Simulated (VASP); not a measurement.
# Fe (Im-3m) in VASP: further runs

Fe is run at these levels: LDA, r2SCAN+D3(BJ); tasks: single point, relaxation of cell and atoms.

All numbers are computed with VASP 6.6.1; they aren't measurements. Logs are shortened: lines on timing, memory, paths and dates and some standing lists are left out, and cuts for length are marked.

## (1) The cell of the first run

It takes space group Im-3m (No. 229, cubic). Conventional cell: a = 2.751 Å, b = 2.751 Å, c = 2.751 Å, α = 90.00°, β = 90.00°, γ = 90.00°. Within 3.1 Å of Fe (site symmetry m-3m) lie 14 Fe at 2.38 to 2.75 Å.

## (2) Single point, LDA, collinear spin, ferromagnetic start

INCAR reads:

```
ALGO = Normal
EDIFF = 1E-6
ENCUT = 520
GGA = CA
ISIF = 2
ISMEAR = -1
ISPIN = 2
LASPH = True
LCHARG = False
LMAXMIX = 4
LORBIT = 11
LREAL = False
LWAVE = False
MAGMOM = 2.5
NBANDS = 14
NELM = 150
PREC = Accurate
SIGMA = 0.05
```

KPOINTS reads:

```
k-points
0
Gamma
  21 21 21
```

POSCAR reads:

```
Fe
1.0
   -1.3757097536      1.3757097536      1.3757097536
    1.3757097536     -1.3757097536      1.3757097536
    1.3757097536      1.3757097536     -1.3757097536
Fe
1
Direct
    0.0000000000      0.0000000000      0.0000000000
```

Potentials or basis: VASP PAW LDA potentials, release 64 (Fe).

Run with:

```sh
cat potpaw_LDA.64/Fe/POTCAR > POTCAR
mpirun -np 1 vasp_std > vasp.out
```

OUTCAR:

```text
EDIFF = 1E-6
   ENCUT = 520
   GGA = CA
   ISIF = 2
   ISMEAR = -1
   ISPIN = 2
   LASPH = True
   LORBIT = 11
   LREAL = False
   NELM = 150
   PREC = Accurate

 ion  position               nearest neighbor table
   1  0.000  0.000  0.000-

  LATTYP: Found a body centered cubic cell.
 ALAT       =     2.7514195072

  Lattice vectors:

 A1 = (  -1.3757097536,   1.3757097536,   1.3757097536)
 A2 = (   1.3757097536,  -1.3757097536,   1.3757097536)
 A3 = (   1.3757097536,   1.3757097536,  -1.3757097536)

Analysis of symmetry for initial positions (statically):
=====================================================================
 Subroutine PRICEL returns:
 Original cell was already a primitive cell.

 Routine SETGRP: Setting up the symmetry group for a
 body centered cubic supercell.

 Subroutine GETGRP returns: Found 48 space group operations
 (whereof 48 operations were pure point group operations)
 out of a pool of 48 trial point group operations.

The static configuration has the point symmetry O_h .

Analysis of symmetry for dynamics (positions and initial velocities):
=====================================================================
 Subroutine PRICEL returns:
 Original cell was already a primitive cell.

 Routine SETGRP: Setting up the symmetry group for a
 body centered cubic supercell.

 Subroutine GETGRP returns: Found 48 space group operations
 (whereof 48 operations were pure point group operations)
 out of a pool of 48 trial point group operations.

The dynamic configuration has the point symmetry O_h .

Analysis of structural, dynamic, and magnetic symmetry:
=====================================================================
 Subroutine PRICEL returns:
 Original cell was already a primitive cell.

 Routine SETGRP: Setting up the symmetry group for a
 body centered cubic supercell.

 Subroutine GETGRP returns: Found 48 space group operations
 (whereof 48 operations were pure point group operations)
 out of a pool of 48 trial point group operations.

The overall configuration has the point symmetry O_h .

 Subroutine INISYM returns: Found 48 space group operations
 (whereof 48 operations are pure point group operations),
 and found     1 'primitive' translations

----------------------------------------------------------------------------------------

                                     Primitive cell

  volume of cell :      10.4145

  direct lattice vectors                    reciprocal lattice vectors
    -1.375709754  1.375709754  1.375709754     0.000000000  0.363448757  0.363448757
     1.375709754 -1.375709754  1.375709754     0.363448757  0.000000000  0.363448757
     1.375709754  1.375709754 -1.375709754     0.363448757  0.363448757  0.000000000

  length of vectors
     2.382799190  2.382799190  2.382799190     0.513994161  0.513994161  0.513994161

  position of ions in fractional coordinates (direct lattice)
     0.000000000  0.000000000  0.000000000

  ion indices of the primitive-cell ions
   primitive index   ion index
                 1           1

----------------------------------------------------------------------------------------

 KPOINTS: k-points

Automatic generation of k-mesh.
 Grid dimensions read from file:
 generate k-points for:   21   21   21

 Generating k-lattice:

  Cartesian coordinates                     Fractional coordinates (reciprocal lattice)
     0.000000000  0.017307084  0.017307084     0.047619048  0.000000000  0.000000000
     0.017307084  0.000000000  0.017307084     0.000000000  0.047619048  0.000000000
     0.017307084  0.017307084  0.000000000     0.000000000  0.000000000  0.047619048

  Length of vectors
     0.024475912  0.024475912  0.024475912

  Shift w.r.t. Gamma in fractional coordinates (k-lattice)
     0.000000000  0.000000000  0.000000000

 Subroutine IBZKPT returns following result:
 ===========================================

 Found    286 irreducible k-points:

 Following reciprocal coordinates:
            Coordinates               Weight
  0.000000  0.000000  0.000000      1.000000
  0.047619  0.000000  0.000000     12.000000
  0.095238  0.000000  0.000000     12.000000
  0.142857  0.000000  0.000000     12.000000
  0.190476  0.000000  0.000000     12.000000
  0.238095  0.000000  0.000000     12.000000
[... 16 lines left out ...]
  0.142857  0.095238  0.000000     48.000000
  0.190476  0.095238  0.000000     48.000000
 [... further k-points ...]
   k-points           NKPTS =    286   k-points in BZ     NKDIM =    286   number of bands    NBANDS=     14
   number of dos      NEDOS =    301   number of ions     NIONS =      1
   total plane-waves  NPLWV =   5832
   dimension x,y,z NGX =    18 NGY =   18 NGZ =   18
   dimension x,y,z NGXF=    36 NGYF=   36 NGZF=   36
   ions per type =               1
   NGX,Y,Z   is equivalent  to a cutoff of  12.56, 12.56, 12.56 a.u.
   NGXF,Y,Z  is equivalent  to a cutoff of  25.12, 25.12, 25.12 a.u.
 SYSTEM =  unknown system
   PREC   = accura    normal or accurate (medium, high low for compatibility)
   ISTART =      0    job   : 0-new  1-cont  2-samecut
   ICHARG =      2    charge: 1-file 2-atom 10-const
   ISPIN  =      2    spin polarized calculation?
   LNONCOLLINEAR =      F non collinear calculations
   LSORBIT =      F    spin-orbit coupling
   LASPH  =      T    aspherical Exc in radial PAW
   ENCUT  =  520.0 eV  38.22 Ry    6.18 a.u.   4.43  4.43  4.43*2*pi/ulx,y,z
   NELM   =    150;   NELMIN=  2; NELMDL= -5     # of ELM steps
   EDIFF  = 0.1E-05   stopping-criterion for ELM
   LREAL  =      F    real-space projection
   EDIFFG = 0.1E-04   stopping-criterion for IOM
   NSW    =      0    number of steps for IOM
   IBRION =     -1    ionic relax: 0-MD 1-quasi-New 2-CG
   NFREE  =      0    steps in history (QN), initial steepest desc. (CG)
   ISIF   =      2    stress and relaxation
   ISYM   =      2    0-nonsym 1-usesym 2-fastsym
   POTIM  = 0.5000    time-step for ionic-motion
   TEBEG  =    0.0;   TEEND  =   0.0 temperature during run
   PSTRESS=    0.0 pullay stress
   NELECT =       8.0000    total number of electrons
   NUPDOWN=      -1.0000    fix difference up-down
   EMIN   =  10.00;   EMAX   =-10.00  energy-range for DOS
   EFERMI =   0.00;   METHOD = LEGACY
   ISMEAR =    -1;   SIGMA  =   0.05  broadening in eV -4-tet -1-fermi 0-gaus
   EFERMI_NEDOS =   21; number of points for ismear=-14 and -15
   IALGO  =     38    algorithm
   IMIX   =      4    mixing-type and parameters
     AMIX     =   0.40;   BMIX     =  1.00
     AMIX_MAG =   1.60;   BMIX_MAG =  1.00
  volume/ion in A,a.u.               =      10.41        70.28
  Fermi-wavevector in a.u.,A,eV,Ry     =   1.499310  2.833284 30.584938  2.247930
  Thomas-Fermi vector in A             =   2.610956
   LORBIT       =     11    0 simple, 1 ext, 2 COOP (PROOUT), +10 PAW based schemes
   GGA     = CA    functional components
   LHFCALC =     F    Hartree Fock is set to
   AEXX    =    0.0000 exact exchange contribution
   IVDW    =     0    specifies the selected vdW correction
   LEPSILON=     F    determine dielectric tensor
   LRPA    =     F    only Hartree local field effects (RPA)
 spin polarized calculation
  energy-cutoff  :      520.00
  volume of cell :       10.41
 maximum number of plane-waves:       321
 NGX is ok and might be reduce to    18

 number of electron       7.9999993 magnetization       1.9713574

 Free energy of the ion-electron system (eV)
  ---------------------------------------------------
  ext. energy  EPLUGINS =         0.00000000
  ---------------------------------------------------
  free energy    TOTEN  =        -9.22868784 eV

  energy without entropy =       -9.22053958  energy(sigma->0) =       -9.22461371

 E-fermi :   6.7100     XC(G=0): -13.9140

 val. band max:        6.7088286933   @ k =  -0.1905   0.1905   0.0476
 cond. band min:       6.7114711122   @ k =  -0.4286  -0.4286   0.2381
 fundamental gap:      0.0026424189
 Fermi energy:         6.7099656850

 spin component 1

 k-point     1 :       0.0000    0.0000    0.0000
  band No.  band energies     occupation
      1      -2.3971      1.00000
      2       4.1984      1.00000
      3       4.1984      1.00000
      4       4.1984      1.00000
      5       5.7444      1.00000
      6       5.7444      1.00000
      7      32.3568      0.00000
      8      32.3568      0.00000
      9      32.3568      0.00000
     10      38.0921      0.00000
     11      38.0921      0.00000
     12      40.7655      0.00000
     13      40.7655      0.00000
     14      40.7655      0.00000

 k-point     2 :       0.0476    0.0000    0.0000
  band No.  band energies     occupation
      1      -2.2960      1.00000
      2       4.1680      1.00000
      3       4.1961      1.00000
      4       4.2568      1.00000
      5       5.7125      1.00000
      6       5.7468      1.00000
      7      31.7558      0.00000
      8      32.2384      0.00000
      9      32.3140      0.00000
     10      37.7051      0.00000
     11      38.4833      0.00000
     12      39.3451      0.00000
     13      39.5307      0.00000
     14      41.0076      0.00000
[... 343 lines left out ...]
      1      -0.6278      1.00000
      2       3.7832      1.00000
      3       3.9047      1.00000
      4       5.3011      1.00000
      5       5.4133      1.00000
      6       5.8585      1.00000
      7      26.1910      0.00000
      8      28.0113      0.00000
      9      32.4930      0.00000
     10      33.0104      0.00000
     11      37.0947      0.00000
     12      38.7365      0.00000
     13      42.8856      0.00000
     14      43.0222      0.00000

 k-point    24 :       0.1905    0.0952    0.0000
  band No.  band energies     occupation
      1       0.0680      1.00000
      2       3.5983      1.00000
      3       3.8285      1.00000
      4       5.4133      1.00000
      5       5.7596      1.00000
      6       5.9223      1.00000
      7      24.0622      0.00000
      8      26.9866      0.00000
      9      31.1640      0.00000
     10      32.9266      0.00000
     11      37.4850      0.00000
     12      38.5996      0.00000
     13      43.9858      0.00000
     14      44.6439      0.00000

 [... further k-points ...]

 spin component 2

 k-point     1 :       0.0000    0.0000    0.0000
  band No.  band energies     occupation
      1      -2.0170      1.00000
      2       5.7970      1.00000
      3       5.7970      1.00000
      4       5.7970      1.00000
      5       7.8573      0.00000
      6       7.8573      0.00000
      7      32.5361      0.00000
      8      32.5361      0.00000
      9      32.5361      0.00000
     10      38.5744      0.00000
     11      38.5744      0.00000
     12      41.5550      0.00000
     13      41.5550      0.00000
     14      41.5550      0.00000

 k-point     2 :       0.0476    0.0000    0.0000
  band No.  band energies     occupation
      1      -1.9153      1.00000
      2       5.7625      1.00000
      3       5.7921      1.00000
      4       5.8591      1.00000
      5       7.8190      0.00000
      6       7.8599      0.00000
      7      32.0067      0.00000
      8      32.4371      0.00000
      9      32.5184      0.00000
     10      38.2025      0.00000
     11      38.9534      0.00000
     12      40.1674      0.00000
     13      40.3261      0.00000
     14      41.7762      0.00000
[... 343 lines left out ...]
      1      -0.2182      1.00000
      2       5.3189      1.00000
      3       5.4475      1.00000
      4       6.9588      0.00685
      5       7.4311      0.00000
      6       7.9804      0.00000
      7      26.8337      0.00000
      8      28.5597      0.00000
      9      33.0366      0.00000
     10      33.5154      0.00000
     11      37.5873      0.00000
     12      39.3752      0.00000
     13      43.4475      0.00000
     14      43.5865      0.00000

 k-point    24 :       0.1905    0.0952    0.0000
  band No.  band energies     occupation
      1       0.5179      1.00000
      2       5.1128      1.00000
      3       5.3228      1.00000
      4       7.3948      0.00000
      5       7.4555      0.00000
      6       8.0384      0.00000
      7      24.7995      0.00000
      8      27.5495      0.00000
      9      31.8221      0.00000
     10      33.3647      0.00000
     11      38.0214      0.00000
     12      39.1847      0.00000
     13      44.4629      0.00000
     14      45.2634      0.00000

 [... further k-points ...]
[... 5 lines left out ...]
  --------------------------------------------------------------------------------------
  -------------------------------------------------------------------------------------
  Total       -0.0648215     -0.0648215     -0.0648215      0.0000000      0.0000000      0.0000000
  in kB       -9.9721562     -9.9721562     -9.9721562      0.0000000      0.0000000      0.0000000
  external PRESSURE =      -9.9721562 kB  Pullay stress =       0.0000000 kB

 VOLUME and BASIS-vectors are now :
 -----------------------------------------------------------------------------
  energy-cutoff  :      520.00
  volume of cell :       10.41
      direct lattice vectors                 reciprocal lattice vectors
    -1.375709754  1.375709754  1.375709754     0.000000000  0.363448757  0.363448757
     1.375709754 -1.375709754  1.375709754     0.363448757  0.000000000  0.363448757
     1.375709754  1.375709754 -1.375709754     0.363448757  0.363448757  0.000000000

 POSITION                                       TOTAL-FORCE (eV/Angst)
 -----------------------------------------------------------------------------------
      0.00000      0.00000      0.00000        -0.000000     -0.000000     -0.000000
 -----------------------------------------------------------------------------------
    total drift:                                0.000000     -0.000000      0.000000

  FREE ENERGIE OF THE ION-ELECTRON SYSTEM (eV)
  ---------------------------------------------------
  free  energy   TOTEN  =        -9.2286878449 eV

  energy  without entropy=       -9.2205395797  energy(sigma->0) =       -9.22461371

 total charge

# of ion       s       p       d       tot
------------------------------------------
    1        0.527   0.615   6.332   7.473

 magnetization (x)

# of ion       s       p       d       tot
------------------------------------------
    1       -0.009  -0.032   1.978   1.938
```

It took 39 s on 1 thread of AMD EPYC 9R45 (Zen 5), shared host; peak memory 0.14 GiB.

Results:

| Quantity | Value |
| --- | --- |
| Free energy | -9.2287 eV |
| Pressure | -1.0 GPa |
| Band gap on the k mesh | zero (filled and empty bands overlap) |
| Net moment | 1.97 μB per cell |
| Site moments | Fe +1.94 μB |
| Valence electrons inside the program's atomic spheres | Fe 7.47 |

Levels at points of the mesh, in eV from the Fermi level:
Spin up:
| k point | band 2 | band 3 | band 4 | band 5 | band 6 | band 7 | band 8 | band 9 |
| --- | --- | --- | --- | --- | --- | --- | --- | --- |
| (0.00, 0.00, 0.00) | -2.51 | -2.51 | -2.51 | -0.97 | -0.97 | 25.65 | 25.65 | 25.65 |
Spin down:
| k point | band 1 | band 2 | band 3 | band 4 | band 5 | band 6 |
| --- | --- | --- | --- | --- | --- | --- |
| (0.00, 0.00, 0.00) | -8.73 | -0.91 | -0.91 | -0.91 | 1.15 | 1.15 |

[end of part 1 of 2]
